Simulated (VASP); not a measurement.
A run of VASP 6.6.1 is set up as follows.

POSCAR

```
LiH
1.0
    3.0687010762      0.0000000000      0.0000000000
   -1.5343505381      2.6575730886      0.0000000000
    0.0000000000      0.0000000000     24.6000000000
Li H
1 1
Direct
    0.3333333333      0.6666666667      0.3333333333
    0.6666666667      0.3333333333      0.3333333333
```

The input INCAR.step1:

```
SYSTEM = LiH
  PREC = Accurate
  ENCUT = 520
  EDIFF = 1E-5
  ISMEAR = -1
  SIGMA = 0.02
  LREAL = .False.
  LASPH = .True.
  NELM = 80
  ALGO = Normal
  ISIF = 2
  LWAVE = .True.
  LCHARG = .False.
  LDIPOL = .True.
  IDIPOL = 3
  DIPOL = 0.5 0.5 0.333
  GGA = PE
  NBANDS = 9
```

Contents of INCAR.step2:

```
SYSTEM = LiH
  PREC = Accurate
  ENCUT = 520
  EDIFF = 1E-7
  ISMEAR = -1
  SIGMA = 0.02
  LREAL = .False.
  LASPH = .True.
  NELM = 80
  ALGO = Normal
  ISIF = 2
  LWAVE = .False.
  LCHARG = .False.
  LDIPOL = .True.
  IDIPOL = 3
  DIPOL = 0.5 0.5 0.333
  GGA = PE
  LHFCALC = .True.
  HFSCREEN = 0.2079
  PRECFOCK = Normal
  ISTART = 1
  NBANDS = 9
```

KPOINTS

```
regular mesh
0
Gamma
  6 6 1
  0 0 0
```

Potentials or basis: VASP PAW PBE potentials, release 64 (Li_sv, H).

Command:

```console
$ cat potpaw_PBE.64/Li_sv/POTCAR potpaw_PBE.64/H/POTCAR > POTCAR
$ cp INCAR.step1 INCAR
$ mpirun -np 1 vasp_std > vasp.out
$ cp INCAR.step2 INCAR
$ mpirun -np 1 vasp_std > vasp.out
```

Task: Predict the band gap on the k mesh.

Result: 4.48 eV (least direct gap 6.58 eV).

The HSE06 single point behind this (2 atoms in its input) took 5 min of wall time on one MPI rank of Intel Xeon 6975P-C (Granite Rapids). The host was shared with other jobs, which can slow a run.
